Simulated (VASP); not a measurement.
Here is a VASP 6.6.1 calculation.

The input INCAR:

```
SYSTEM = TiTe
PREC     = Accurate       ! precision mode
ENCUT    = 500            ! plane-wave cutoff, eV
EDIFF    = 1E-6           ! SCF threshold, eV
ISMEAR   = 0              ! smearing method
SIGMA    = 0.05           ! smearing width, eV
LREAL    = .FALSE.        ! projectors in reciprocal space
LASPH    = .TRUE.         ! aspherical terms in the spheres
NELM     = 200            ! most SCF steps
ALGO     = Normal         ! electronic algorithm
ISIF     = 2              ! what is computed and relaxed
LWAVE    = .FALSE.        ! write WAVECAR
LCHARG   = .TRUE.         ! write CHGCAR
ISPIN    = 2              ! spin polarisation
MAGMOM   = 1.97 -0.01     ! initial moments
LORBIT   = 11             ! projections on sites
LMAXMIX  = 4              ! l up to which the mixer works
LDAU     = .TRUE.         ! DFT+U
LDAUTYPE = 1            
LDAUL    = 2 -1           ! shell
LDAUU    = 8 0            ! U, eV
LDAUJ    = 0.5 0        
LDAUPRINT= 1            
GGA      = PE             ! functional
LELF     = .TRUE.         ! ELF
LVHAR    = .TRUE.       
NBANDS   = 20             ! bands
GGA_COMPAT= .FALSE.
```

Contents of KPOINTS:

```
Automatic mesh
0
G
  5 5 5
  0 0 0
```

File POSCAR:

```
TiTe
1.0
    0.0000000000      3.0500668100      3.0500668100
    3.0500668100      0.0000000000      3.0500668100
    3.0500668100      3.0500668100      0.0000000000
Ti Te
1 1
Direct
    0.5000000000      0.5000000000      0.5000000000
    0.0000000000      0.0000000000      0.0000000000
```

Potentials or basis: VASP PAW PBE potentials, release 64 (Ti_sv, Te).

Launch:

```console
$ cat potpaw_PBE.64/Ti_sv/POTCAR potpaw_PBE.64/Te/POTCAR > POTCAR
$ mpirun -np 1 vasp_std > vasp.out
```

Task: What does it give for the net moment?

Result: 2.00 μB per cell.

Task: Estimate the pressure.

Result: -1.3 GPa.

Eigenvalues of the final occupation matrices:
| site | spin | trace | eigenvalues |
| --- | --- | --- | --- |
| site 1 d | 1 | 1.80 | 0.05 0.05 0.57 0.57 0.57 |
| site 1 d | 2 | 0.10 | 0.01 0.01 0.01 0.04 0.04 |

Caveat: spin-orbit coupling is left out, which moves the levels of the heavy elements; the U is typed as a test and isn't derived for this compound.

Time and hardware: the PBE+U single point behind this (2 atoms in its input) took 12 s of wall time on one MPI rank of Intel Xeon 6975P-C (Granite Rapids). The host was shared with other jobs, which can slow a run.
